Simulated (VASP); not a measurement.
# Cr (Fd-3m) in VASP: further runs, part 2 of 2

VASP 6.6.1. The steps go on from the part before.

**3. Relaxation of cell and atoms, BLYP, collinear spin, antiferromagnetic start**

This run uses another cell than the first one, of 16.19 Å³/atom.

Contents of INCAR:

```
SYSTEM = Cr
PREC     = Accurate       ! precision mode
ENCUT    = 500            ! plane-wave cutoff, eV
EDIFF    = 1E-7           ! SCF threshold, eV
ISMEAR   = -1             ! smearing method
SIGMA    = 0.05           ! smearing width, eV
LREAL    = .False.        ! projectors in reciprocal space
LASPH    = .True.         ! aspherical terms in the spheres
NELM     = 200            ! most SCF steps
ALGO     = Normal         ! electronic algorithm
ISIF     = 3              ! what is computed and relaxed
LWAVE    = .False.        ! write WAVECAR
LCHARG   = .False.        ! write CHGCAR
ISPIN    = 2              ! spin polarisation
MAGMOM   = 1.5 -1.5       ! initial moments
LORBIT   = 11             ! projections on sites
LMAXMIX  = 4              ! l up to which the mixer works
GGA      = B5             ! functional
ALDAX    = 1.0          
AGGAX    = 1.0          
AGGAC    = 1.0          
ALDAC    = 0.0          
IBRION   = 2              ! ionic algorithm
NSW      = 80             ! ionic steps
EDIFFG   = -0.01          ! ionic threshold
GGA_COMPAT= .False.      
NELMIN   = 4
```

Contents of KPOINTS:

```
Automatic mesh
0
Gamma
  11 11 11
  0 0 0
```

Contents of POSCAR:

```
Cr
1.0
    0.0000000000      2.5297724266      2.5297724266
    2.5297724266      0.0000000000      2.5297724266
    2.5297724266      2.5297724266      0.0000000000
Cr
2
Direct
    0.1250000000      0.1250000000      0.1250000000
    0.8750000000      0.8750000000      0.8750000000
```

Potentials or basis: VASP PAW PBE potentials, release 64 (Cr_pv).

On the command line:

```console
cat potpaw_PBE.64/Cr_pv/POTCAR > POTCAR
mpirun -np 1 vasp_std > vasp.out
```

OUTCAR:

```text
SYSTEM = Cr
   PREC = Accurate
   ENCUT = 500
   EDIFF = 1E-7
   ISMEAR = -1
   LREAL = .False.
   LASPH = .True.
   NELM = 200
   ISIF = 3
   ISPIN = 2
   LORBIT = 11
   GGA = B5
   IBRION = 2
   NSW = 80
   EDIFFG = -0.01
   NELMIN = 4

 ion  position               nearest neighbor table
   1  0.125  0.125  0.125-   2 2.19   2 2.19   2 2.19   2 2.19
   2  0.875  0.875  0.875-   1 2.19   1 2.19   1 2.19   1 2.19

  LATTYP: Found a face centered cubic cell.
 ALAT       =     5.0595448532

  Lattice vectors:

 A1 = (   0.0000000000,   2.5297724266,   2.5297724266)
 A2 = (   2.5297724266,   0.0000000000,   2.5297724266)
 A3 = (   2.5297724266,   2.5297724266,   0.0000000000)

Analysis of symmetry for initial positions (statically):
=====================================================================
 Subroutine PRICEL returns:
 Original cell was already a primitive cell.

 Routine SETGRP: Setting up the symmetry group for a
 face centered cubic supercell.

 Subroutine GETGRP returns: Found 48 space group operations
 (whereof 12 operations were pure point group operations)
 out of a pool of 48 trial point group operations.

The static configuration has the point symmetry D_3d.
 The point group associated with its full space group is O_h .

Analysis of symmetry for dynamics (positions and initial velocities):
=====================================================================
 Subroutine PRICEL returns:
 Original cell was already a primitive cell.
[... 174 lines left out ...]

  energy without entropy =      -13.35968255  energy(sigma->0) =      -13.36486060

 E-fermi :   7.1913     XC(G=0): -10.7746

 val. band max:        7.1311535485   @ k =   0.4545   0.0000   0.0000
 cond. band min:       7.2050780437   @ k =   0.4545   0.0909   0.0000
 fundamental gap:      0.0739244952
 Fermi energy:         7.1912722401

 spin component 1

 k-point     1 :       0.0000    0.0000    0.0000
  band No.  band energies     occupation
      1     -35.8845      1.00000
      2     -35.8845      1.00000
      3     -35.8845      1.00000
      4     -33.6900      1.00000
      5     -33.6900      1.00000
      6     -33.6900      1.00000
[... 1020 lines left out ...]
 number of electron      23.9999978 magnetization      -0.0000000

 number of electron      23.9999978 magnetization       0.0000000

 Free energy of the ion-electron system (eV)
  ---------------------------------------------------
  ext. energy  EPLUGINS =         0.00000000
  ---------------------------------------------------
  free energy    TOTEN  =       -13.69031179 eV

  energy without entropy =      -13.68264655  energy(sigma->0) =      -13.68647917

 E-fermi :   4.9100     XC(G=0):  -9.6219

 val. band max:        4.8990147683   @ k =  -0.3636   0.4545   0.0909
 cond. band min:       4.9328223783   @ k =  -0.4545   0.4545   0.0000
 fundamental gap:      0.0338076100
 Fermi energy:         4.9100497909

 spin component 1

 k-point     1 :       0.0000    0.0000    0.0000
  band No.  band energies     occupation
      1     -38.0950      1.00000
      2     -38.0950      1.00000
      3     -38.0950      1.00000
      4     -35.3003      1.00000
      5     -35.3003      1.00000
      6     -35.3003      1.00000
[... 936 lines left out ...]
  FREE ENERGIE OF THE ION-ELECTRON SYSTEM (eV)
  ---------------------------------------------------
  free  energy   TOTEN  =       -13.6903117927 eV

  energy  without entropy=      -13.6826465508  energy(sigma->0) =      -13.68647917

 reached required accuracy - stopping structural energy minimisation

 total charge

# of ion       s       p       d       tot
------------------------------------------
    1        0.394   6.121   4.347  10.861
    2        0.394   6.121   4.347  10.861
--------------------------------------------------
tot          0.787  12.241   8.694  21.723

 magnetization (x)

# of ion       s       p       d       tot
------------------------------------------
    1        0.037  -0.051   2.843   2.828
    2       -0.037   0.051  -2.843  -2.828
--------------------------------------------------
tot          0.000   0.000   0.000   0.000
```

OSZICAR:

```text
N       E                     dE             d eps       ncg     rms          rms(c)
DAV:   1     0.237185725412E+03    0.23719E+03   -0.14948E+04  3584   0.172E+03
DAV:   2    -0.574919270928E+01   -0.24293E+03   -0.24128E+03  3704   0.483E+02
[... 47 lines left out ...]
DAV:   5    -0.136903142850E+02    0.31865E-04   -0.19462E-04  4512   0.103E-01    0.248E-02
DAV:   6    -0.136903122954E+02    0.19897E-05   -0.19179E-05  4416   0.364E-02    0.874E-03
DAV:   7    -0.136903123197E+02   -0.24369E-07   -0.28359E-06  5168   0.176E-02    0.346E-03
DAV:   8    -0.136903118955E+02    0.42428E-06   -0.25853E-07  3904   0.568E-03    0.188E-03
DAV:   9    -0.136903117809E+02    0.11450E-06   -0.90321E-08  2128   0.283E-03    0.647E-04
DAV:  10    -0.136903117927E+02   -0.11710E-07   -0.12941E-08  1824   0.106E-03
   4 F= -.13690312E+02 E0= -.13686479E+02  d E =-.320273E+00  mag=     0.0000
```

CONTCAR:

```text
Cr
   1.00000000000000
    -0.0000000000000000    2.7346339154151602    2.7346339154151602
     2.7346339154151602   -0.0000000000000000    2.7346339154151602
     2.7346339154151602    2.7346339154151602    0.0000000000000000
  Cr
     2
Direct
     0.1250000000000000    0.1250000000000000    0.1250000000000000
     0.8750000000000000    0.8750000000000000    0.8750000000000000

  0.00000000E+00  0.00000000E+00  0.00000000E+00
  0.00000000E+00  0.00000000E+00  0.00000000E+00
```

Wall time 9.4 min (1 thread of Intel Xeon 8259CL, shared host); peak memory 0.17 GiB.

Results:

```
Free energy                                           : -13.6903 eV
Relaxed volume                                        : 20.45 Å³/atom
Relaxed cell                                          : a = 3.867 Å, b = 3.867 Å, c = 3.867 Å, α = 60.00°, β = 60.00°, γ = 60.00°
Space group after relaxing (to 0.1 Å)                 : Fd-3m (No. 227)
Energy gained by relaxing                             : 160.1 meV/atom
Ionic steps                                           : 4
Pressure after relaxing                               : 0.0 GPa
Band gap on the k mesh                                : zero (filled and empty bands overlap)
Net moment                                            : 0.00 μB per cell
Site moments                                          : Cr +2.83, -2.83 μB
Valence electrons inside the program's atomic spheres : Cr 10.86
```

The path:
| step | energy change (eV) | largest force (eV/Å) | pressure (GPa) | volume (Å³) |
| --- | --- | --- | --- | --- |
| 1 | 0.0000 | 0.0000 | 15.08 | 32.38 |
| 2 | -0.3180 | 0.0000 | 0.80 | 40.06 |
| 3 | -0.3202 | 0.0000 | -0.13 | 41.09 |
| 4 | -0.3203 | 0.0000 | 0.03 | 40.90 |

Final structure:
```
CELL_PARAMETERS angstrom
0.00000 2.73463 2.73463
2.73463 0.00000 2.73463
2.73463 2.73463 0.00000
ATOMIC_POSITIONS crystal
Cr 0.12500 0.12500 0.12500
Cr 0.87500 0.87500 0.87500
```

Levels at points of the mesh, in eV from the Fermi level:
Spin up:
```
           k point  band 9  band 10  band 11  band 12  band 13  band 14  band 15  band 16
(0.00, 0.00, 0.00)   -1.08    -0.96    -0.96    -0.96     1.65     1.65     1.65     3.27
```
Spin down:
```
           k point  band 10  band 11  band 12  band 13  band 14  band 15
(0.00, 0.00, 0.00)    -0.96    -0.96    -0.96     1.65     1.65     1.65
```

Caveat: the volume moved by over 15 % at a fixed basis, so the end points are rough; the antiferromagnetic order is the one typed at the start, and another may lie lower; the PAW data sets were made with another functional, which shifts forces and pressure a little.

The gap in the log of VASP goes by the Fermi energy; the results here count the filled bands.